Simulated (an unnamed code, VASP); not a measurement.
**MgSe in VASP and in the unnamed code**

```xyz
2
Lattice="0.0000 2.9388 2.9963 2.9388 0.0000 2.9963 2.9388 2.9388 0.0000" Properties=species:S:1:pos:R:3 pbc="T T T"
Mg    0.0000    0.0000    0.0000
Se    1.4694    1.4694    1.4982
```

Change from the starting cell: strained cell.

Alike in both runs: functional PBEsol; k mesh 6 × 6 × 6; occupations gaussian, width 0.02 eV; no spin polarisation.

The unnamed code relaxed the structure, and its values are those at the end. VASP's run is a single point on that final structure, the one shown.

```csv
,VASP,unnamed code
version,VASP 6.6.1,unnamed code
potentials or method,"VASP PAW PBE potentials, release 64 (Mg, Se), cutoff 600 eV","scalar-relativistic, plane waves, PAW"
valence electrons in the cell,8,26
```

The unnamed code gave:

* gap on the k mesh at the Fermi level (eV): 2.54
* least direct gap on the mesh (eV): 2.54
* pressure (GPa): 0.5

Task: Estimate VASP's values.

Result: gap on the k mesh at the Fermi level (eV): 2.55; least direct gap on the mesh (eV): 2.55; pressure (GPa): 0.5.

VASP's potentials were made for PBE, not for PBEsol, and the unnamed code warns of the same on its side. VASP's potentials hold 8 valence electrons a cell and the unnamed code's 26, so a difference there can come from the potentials and not from the codes. The unnamed code's warnings: stress scf threshold loose.

Run times:

- unnamed code: 0.91 s of wall time on 4 threads of an AMD EPYC 7R43 (Zen 3), started by `dft run input.yaml --threads 4 --pin off --max-ram 10240MiB --backend cpu --events-out ev --progress --plain --runs-dir out`.

Each run was timed once on a host shared with other jobs, which can slow it. The unnamed code's time covers its whole relaxation. The unnamed code was a development build. These times show the scale of the cost.
